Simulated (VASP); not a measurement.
# GaAs (Fm-3m) in VASP: a series of runs

Runs on GaAs. Level: PBE. Tasks: single point, relaxation of cell and atoms.

All numbers are computed with VASP 6.6.1; they aren't measurements. Logs are shortened: lines on timing, memory, paths and dates and some standing lists are left out, and cuts for length are marked.

## (1) The cell of the first run

Symmetry: Fm-3m, No. 225, cubic system. Conventional cell: a = 5.394 Å, b = 5.394 Å, c = 5.394 Å, α = 90.00°, β = 90.00°, γ = 90.00°. Ga (site symmetry m-3m) has 6 As at 2.70 Å within 3.6 Å. As (site symmetry m-3m) has 6 Ga at 2.70 Å within 3.6 Å.

## (2) Single point, PBE

INCAR reads:

```
ALGO     = Normal         # electronic algorithm
EDIFF    = 1E-6           # SCF threshold, eV
ENCUT    = 520            # plane-wave cutoff, eV
GGA      = PE             # functional
ISIF     = 2              # what is computed and relaxed
ISMEAR   = 0              # smearing method
LASPH    = T              # aspherical terms in the spheres
LCHARG   = T              # write CHGCAR
LELF     = T              # ELF
LREAL    = F              # projectors in reciprocal space
LVHAR    = T            
LWAVE    = F              # write WAVECAR
NBANDS   = 16             # bands
NELM     = 60             # most SCF steps
PREC     = Accurate       # precision mode
SIGMA    = 0.1            # smearing width, eV
```

KPOINTS reads:

```
k-points
0
Gamma
  6 6 6
```

POSCAR reads:

```
GaAs
1.0
    0.0000000000      2.6967917650      2.6967917650
    2.6967917650      0.0000000000      2.6967917650
    2.6967917650      2.6967917650      0.0000000000
Ga As
1 1
Direct
    0.0000000000      0.0000000000      0.0000000000
    0.5000000000      0.5000000000      0.5000000000
```

Potentials or basis: VASP PAW PBE potentials, release 64 (Ga_d, As).

Launch:

```
$ cat potpaw_PBE.64/Ga_d/POTCAR potpaw_PBE.64/As/POTCAR > POTCAR
$ mpirun -np 1 vasp_std > vasp.out
```

OUTCAR:

```text
EDIFF = 1E-6
   ENCUT = 520
   GGA = PE
   ISIF = 2
   ISMEAR = 0
   LASPH = T
   LREAL = F
   NELM = 60
   PREC = Accurate

 ion  position               nearest neighbor table
   1  0.000  0.000  0.000-   2 2.70   2 2.70   2 2.70   2 2.70   2 2.70   2 2.70
   2  0.500  0.500  0.500-   1 2.70   1 2.70   1 2.70   1 2.70   1 2.70   1 2.70

  LATTYP: Found a face centered cubic cell.
 ALAT       =     5.3935835300

  Lattice vectors:

 A1 = (   0.0000000000,   2.6967917650,   2.6967917650)
 A2 = (   2.6967917650,   0.0000000000,   2.6967917650)
 A3 = (   2.6967917650,   2.6967917650,   0.0000000000)

Analysis of symmetry for initial positions (statically):
=====================================================================
 Subroutine PRICEL returns:
 Original cell was already a primitive cell.

 Routine SETGRP: Setting up the symmetry group for a
 face centered cubic supercell.

 Subroutine GETGRP returns: Found 48 space group operations
 (whereof 48 operations were pure point group operations)
 out of a pool of 48 trial point group operations.

The static configuration has the point symmetry O_h .

Analysis of symmetry for dynamics (positions and initial velocities):
=====================================================================
 Subroutine PRICEL returns:
 Original cell was already a primitive cell.

 Routine SETGRP: Setting up the symmetry group for a
 face centered cubic supercell.

 Subroutine GETGRP returns: Found 48 space group operations
 (whereof 48 operations were pure point group operations)
 out of a pool of 48 trial point group operations.

The dynamic configuration has the point symmetry O_h .

 Subroutine INISYM returns: Found 48 space group operations
 (whereof 48 operations are pure point group operations),
 and found     1 'primitive' translations

----------------------------------------------------------------------------------------

                                     Primitive cell

  volume of cell :      39.2258

  direct lattice vectors                    reciprocal lattice vectors
     0.000000000  2.696791765  2.696791765    -0.185405491  0.185405491  0.185405491
     2.696791765  0.000000000  2.696791765     0.185405491 -0.185405491  0.185405491
[... 70 lines left out ...]
   ISPIN  =      1    spin polarized calculation?
   LNONCOLLINEAR =      F non collinear calculations
   LSORBIT =      F    spin-orbit coupling
   LASPH  =      T    aspherical Exc in radial PAW
   ENCUT  =  520.0 eV  38.22 Ry    6.18 a.u.   7.09  7.09  7.09*2*pi/ulx,y,z
   NELM   =     60;   NELMIN=  2; NELMDL= -5     # of ELM steps
   EDIFF  = 0.1E-05   stopping-criterion for ELM
   LREAL  =      F    real-space projection
   EDIFFG = 0.1E-04   stopping-criterion for IOM
   NSW    =      0    number of steps for IOM
   IBRION =     -1    ionic relax: 0-MD 1-quasi-New 2-CG
   NFREE  =      0    steps in history (QN), initial steepest desc. (CG)
   ISIF   =      2    stress and relaxation
   ISYM   =      2    0-nonsym 1-usesym 2-fastsym
   POTIM  = 0.5000    time-step for ionic-motion
   TEBEG  =    0.0;   TEEND  =   0.0 temperature during run
   PSTRESS=    0.0 pullay stress
   NELECT =      18.0000    total number of electrons
   NUPDOWN=      -1.0000    fix difference up-down
   EMIN   =  10.00;   EMAX   =-10.00  energy-range for DOS
   EFERMI =   0.00;   METHOD = LEGACY
   ISMEAR =     0;   SIGMA  =   0.10  broadening in eV -4-tet -1-fermi 0-gaus
   EFERMI_NEDOS =   21; number of points for ismear=-14 and -15
   IALGO  =     38    algorithm
   IMIX   =      4    mixing-type and parameters
     AMIX     =   0.40;   BMIX     =  1.00
     AMIX_MAG =   1.60;   BMIX_MAG =  1.00
  volume/ion in A,a.u.               =      19.61       132.35
  Fermi-wavevector in a.u.,A,eV,Ry     =   1.262723  2.386201 21.694089  1.594471
  Thomas-Fermi vector in A             =   2.396117
   LORBIT       =      0    0 simple, 1 ext, 2 COOP (PROOUT), +10 PAW based schemes
   GGA     = PE    functional components
   LHFCALC =     F    Hartree Fock is set to
   AEXX    =    0.0000 exact exchange contribution
   IVDW    =     0    specifies the selected vdW correction
   LEPSILON=     F    determine dielectric tensor
   LRPA    =     F    only Hartree local field effects (RPA)
 non-spin polarized calculation
 Gauss-broadening in eV      SIGMA  =   0.10
  energy-cutoff  :      520.00
  volume of cell :       39.23
 maximum number of plane-waves:      1067
   NGX = 15   NGY = 15   NGZ = 15

 number of electron      17.9999999 magnetization

 Free energy of the ion-electron system (eV)
  ---------------------------------------------------
  ext. energy  EPLUGINS =         0.00000000
  ---------------------------------------------------
  free energy    TOTEN  =        -7.63255694 eV

  energy without entropy =       -7.62270572  energy(sigma->0) =       -7.62763133

 E-fermi :   5.3266     XC(G=0): -10.5910

 val. band max:        5.2753874887   @ k =   0.0000   0.0000   0.0000
 cond. band min:       5.3485716206   @ k =   0.3333   0.0000   0.0000
 fundamental gap:      0.0731841319
 Fermi energy:         5.3266415918

 k-point     1 :       0.0000    0.0000    0.0000
  band No.  band energies     occupation
      1      -9.6071      2.00000
      2      -9.6071      2.00000
      3      -9.5885      2.00000
      4      -9.5885      2.00000
      5      -9.5885      2.00000
      6      -7.8432      2.00000
[... 281 lines left out ...]
      3      -9.5954      2.00000
      4      -9.5631      2.00000
      5      -9.5452      2.00000
      6      -4.6255      2.00000
[... 8 lines left out ...]
     15      17.5170      0.00000
     16      20.7475      0.00000

------------------------ aborting loop because EDIFF is reached ----------------------------------------

  FORCE on cell =-STRESS in cart. coord.  units (eV):
  Direction    XX          YY          ZZ          XY          YZ          ZX
  --------------------------------------------------------------------------------------
  -------------------------------------------------------------------------------------
  Total        0.0214406      0.0214406      0.0214406     -0.0000000      0.0000000     -0.0000000
  in kB        0.8757405      0.8757405      0.8757405     -0.0000000      0.0000000     -0.0000000
  external PRESSURE =       0.8757405 kB  Pullay stress =       0.0000000 kB

 VOLUME and BASIS-vectors are now :
 -----------------------------------------------------------------------------
  energy-cutoff  :      520.00
  volume of cell :       39.23
      direct lattice vectors                 reciprocal lattice vectors
     0.000000000  2.696791765  2.696791765    -0.185405491  0.185405491  0.185405491
     2.696791765  0.000000000  2.696791765     0.185405491 -0.185405491  0.185405491
     2.696791765  2.696791765  0.000000000     0.185405491  0.185405491 -0.185405491

 POSITION                                       TOTAL-FORCE (eV/Angst)
 -----------------------------------------------------------------------------------
      0.00000      0.00000      0.00000         0.000000      0.000000      0.000000
      2.69679      2.69679      2.69679         0.000000      0.000000     -0.000000
 -----------------------------------------------------------------------------------
    total drift:                               -0.000000      0.000000      0.000000

  FREE ENERGIE OF THE ION-ELECTRON SYSTEM (eV)
  ---------------------------------------------------
  free  energy   TOTEN  =        -7.6325569413 eV

  energy  without entropy=       -7.6227057242  energy(sigma->0) =       -7.62763133
```

OSZICAR:

```text
N       E                     dE             d eps       ncg     rms          rms(c)
DAV:   1     0.750865914373E+02    0.75087E+02   -0.88223E+03   544   0.163E+03
DAV:   2    -0.221866445994E+01   -0.77305E+02   -0.73534E+02   568   0.296E+02
DAV:   3    -0.766273593427E+01   -0.54441E+01   -0.54163E+01   632   0.603E+01
DAV:   4    -0.772645156138E+01   -0.63716E-01   -0.63681E-01   600   0.720E+00
DAV:   5    -0.772728618410E+01   -0.83462E-03   -0.83459E-03   616   0.769E-01    0.224E+00
DAV:   6    -0.763669834194E+01    0.90588E-01   -0.16301E-01   704   0.710E+00    0.131E+00
DAV:   7    -0.763182754952E+01    0.48708E-02   -0.33647E-02   760   0.139E+00    0.480E-01
DAV:   8    -0.763247517742E+01   -0.64763E-03   -0.39459E-03   664   0.860E-01    0.751E-02
DAV:   9    -0.763255807766E+01   -0.82900E-04   -0.43381E-04   640   0.322E-01    0.517E-02
DAV:  10    -0.763255387596E+01    0.42017E-05   -0.18453E-05   656   0.388E-02    0.317E-02
DAV:  11    -0.763255712755E+01   -0.32516E-05   -0.12445E-05   592   0.367E-02    0.257E-03
DAV:  12    -0.763255694130E+01    0.18625E-06   -0.71886E-07   488   0.797E-03
   1 F= -.76325569E+01 E0= -.76276313E+01  d E =-.985122E-02
```

stdout:

```text
POSCAR found type information on POSCAR GaAs
 POSCAR found :  2 types and       2 ions
 scaLAPACK will be used
 LDA part: xc-table for (Slater+PW92), standard interpolation
 POSCAR, INCAR and KPOINTS ok, starting setup
 FFT: planning ... GRIDC
 FFT: planning ... GRID_SOFT
 FFT: planning ... GRID
 WAVECAR not read
 entering main loop
```

Wall time 8.5 s (1 thread of Intel Xeon Platinum 8488C (Sapphire Rapids), shared host); peak memory 0.15 GiB.

What came out:

```
Free energy            : -7.6326 eV
Pressure               : 0.1 GPa
Band gap on the k mesh : zero (bands 9 and 10 overlap by 3.14 eV)
```

## (3) Single point, PBE

This run uses another cell than the first one, of 23.97 Å³/atom.

INCAR reads:

```
SYSTEM = GaAs
PREC     = Accurate       ! precision mode
ENCUT    = 520            ! plane-wave cutoff, eV
EDIFF    = 1E-7           ! SCF threshold, eV
ISMEAR   = 0              ! smearing method
SIGMA    = 0.1            ! smearing width, eV
LREAL    = .FALSE.        ! projectors in reciprocal space
LASPH    = .TRUE.         ! aspherical terms in the spheres
NELM     = 60             ! most SCF steps
ALGO     = Normal         ! electronic algorithm
ISIF     = 2              ! what is computed and relaxed
LWAVE    = .FALSE.        ! write WAVECAR
LCHARG   = .TRUE.         ! write CHGCAR
GGA      = PE             ! functional
LELF     = .TRUE.         ! ELF
LVHAR    = .TRUE.       
NBANDS   = 16             ! bands
```

KPOINTS reads:

```
Automatic mesh
0
G
  6 6 6
  0 0 0
```

POSCAR reads:

```
GaAs
1.0
    0.0000000000      2.8834562447      2.8834562447
    2.8834562447      0.0000000000      2.8834562447
    2.8834562447      2.8834562447      0.0000000000
Ga As
1 1
Direct
    0.0000000000      0.0000000000      0.0000000000
    0.5000000000      0.5000000000      0.5000000000
```

Potentials or basis: VASP PAW PBE potentials, release 64 (Ga_d, As).

Launch:

```
$ cat potpaw_PBE.64/Ga_d/POTCAR potpaw_PBE.64/As/POTCAR > POTCAR
$ mpirun -np 1 vasp_std > vasp.out
```

OUTCAR:

```text
SYSTEM = GaAs
   PREC = Accurate
   ENCUT = 520
   EDIFF = 1E-7
   ISMEAR = 0
   LREAL = .FALSE.
   LASPH = .TRUE.
   NELM = 60
   ISIF = 2
   GGA = PE

 ion  position               nearest neighbor table
   1  0.000  0.000  0.000-   2 2.88   2 2.88   2 2.88   2 2.88   2 2.88   2 2.88
   2  0.500  0.500  0.500-   1 2.88   1 2.88   1 2.88   1 2.88   1 2.88   1 2.88

  LATTYP: Found a face centered cubic cell.
 ALAT       =     5.7669124894

  Lattice vectors:

 A1 = (   0.0000000000,   2.8834562447,   2.8834562447)
 A2 = (   2.8834562447,   0.0000000000,   2.8834562447)
[... 479 lines left out ...]

  FORCE on cell =-STRESS in cart. coord.  units (eV):
  Direction    XX          YY          ZZ          XY          YZ          ZX
  --------------------------------------------------------------------------------------
  -------------------------------------------------------------------------------------
  Total       -2.6193745     -2.6193745     -2.6193745      0.0000000     -0.0000000      0.0000000
  in kB      -87.5262026    -87.5262026    -87.5262026      0.0000000     -0.0000000      0.0000000
  external PRESSURE =     -87.5262026 kB  Pullay stress =       0.0000000 kB

 VOLUME and BASIS-vectors are now :
 -----------------------------------------------------------------------------
  energy-cutoff  :      520.00
  volume of cell :       47.95
      direct lattice vectors                 reciprocal lattice vectors
     0.000000000  2.883456245  2.883456245    -0.173403013  0.173403013  0.173403013
     2.883456245  0.000000000  2.883456245     0.173403013 -0.173403013  0.173403013
     2.883456245  2.883456245  0.000000000     0.173403013  0.173403013 -0.173403013

 POSITION                                       TOTAL-FORCE (eV/Angst)
 -----------------------------------------------------------------------------------
      0.00000      0.00000      0.00000         0.000000      0.000000      0.000000
      2.88346      2.88346      2.88346        -0.000000     -0.000000      0.000000
 -----------------------------------------------------------------------------------
    total drift:                               -0.000000      0.000000      0.000000

  FREE ENERGIE OF THE ION-ELECTRON SYSTEM (eV)
  ---------------------------------------------------
  free  energy   TOTEN  =        -7.3435971283 eV

  energy  without entropy=       -7.3274195994  energy(sigma->0) =       -7.33550836
```

stdout:

```text
POSCAR found type information on POSCAR GaAs
 POSCAR found :  2 types and       2 ions
 scaLAPACK will be used
 LDA part: xc-table for (Slater+PW92), standard interpolation
 POSCAR, INCAR and KPOINTS ok, starting setup
 FFT: planning ... GRIDC
 FFT: planning ... GRID_SOFT
 FFT: planning ... GRID
 WAVECAR not read
 entering main loop
```

It took 13 s on 1 thread of Intel Xeon Platinum 8488C (Sapphire Rapids), shared host; peak memory 0.16 GiB.

What came out:

* Free energy: -7.3436 eV
* Pressure: -8.8 GPa
* Band gap on the k mesh: zero (bands 9 and 10 overlap by 2.41 eV)

Caveat: the cell stands under tension.

## (4) Relaxation of cell and atoms, PBE

This run uses another cell than the first one, of 23.97 Å³/atom.

INCAR reads:

```
SYSTEM = GaAs
PREC = Accurate
ENCUT = 600
EDIFF = 1E-6
ISMEAR = 0
SIGMA = 0.1
LREAL = .FALSE.
LASPH = .TRUE.
NELM = 80
ALGO = Normal
ISIF = 3
LWAVE = .FALSE.
LCHARG = .FALSE.
GGA = PE
IBRION = 2
NSW = 90
EDIFFG = -0.04
```

KPOINTS is that of step 3.

POSCAR is that of step 3.

Launch:

```
$ cat potpaw_PBE.64/Ga_d/POTCAR potpaw_PBE.64/As/POTCAR > POTCAR
$ mpirun -np 1 vasp_std > vasp.out
```

Wall time 24 s (1 thread of Intel Xeon Platinum 8488C (Sapphire Rapids), shared host); peak memory 0.21 GiB.

It converged, with:

* Free energy: -7.6337 eV
* Relaxed volume: 19.69 Å³/atom
* Relaxed cell: a = 3.819 Å, b = 3.819 Å, c = 3.819 Å, α = 60.00°, β = 60.00°, γ = 60.00°
* Space group after relaxing (to 0.1 Å): Fm-3m (No. 225)
* Energy gained by relaxing: 145.1 meV/atom
* Ionic steps: 2
* Pressure after relaxing: -0.1 GPa
* Band gap on the k mesh: zero (bands 9 and 10 overlap by 3.13 eV)

Step by step:
| step | energy change (eV) | largest force (eV/Å) | pressure (GPa) | volume (Å³) |
| --- | --- | --- | --- | --- |
| 1 | 0.0000 | 0.0000 | -8.80 | 47.95 |
| 2 | -0.2902 | 0.0000 | -0.14 | 39.38 |

Final structure:
```
Ga As
1.0
     0.00000    2.70021    2.70021
     2.70021    0.00000    2.70021
     2.70021    2.70021    0.00000
Ga As
1 1
Direct
  0.00000 0.00000 0.00000
  0.50000 0.50000 0.50000
```

Levels at points of the mesh, in eV from the Fermi level:
```tsv
k point	band 5	band 6	band 7	band 8	band 9	band 10	band 11	band 12	band 13
(0.00, 0.00, 0.00)	-14.91	-13.14	-0.28	-0.05	-0.05	-0.05	7.44	7.44	7.44
(0.50, 0.00, 0.00)	-14.88	-10.89	-7.66	0.15	0.15	2.54	2.84	2.84	4.05
(0.50, 0.50, 0.00)	-14.87	-10.05	-5.53	-3.76	-2.60	-2.60	3.53	9.84	9.84
```

Caveat: the volume moved by over 15 % at a fixed basis, so the end points are rough.

## (5) Summary

```csv
task,cell,cutoff (eV),gap on the mesh (eV),pressure (GPa)
single point,"a = 3.814 Å, angles 60.0°, 2 atoms",520,none,0.1
single point,"a = 4.078 Å, angles 60.0°, 2 atoms",520,none,-8.8
relaxation of cell and atoms,"relaxed from a = 4.078 Å, angles 60.0°, 2 atoms",600,none,-0.1
```

Alike in all rows: level PBE; potentials or basis VASP PAW PBE potentials, release 64 (Ga_d, As); no spin polarisation; k mesh 6 × 6 × 6; smearing gaussian 0.1 eV.

Caveats: the cell stands under tension (at least some runs); the volume moved by over 15 % at a fixed basis, so the end points are rough (at least some runs).

Absolute energies hang on the potentials; compare differences alone.

The gap in the log of VASP goes by the Fermi energy; the results here count the filled bands.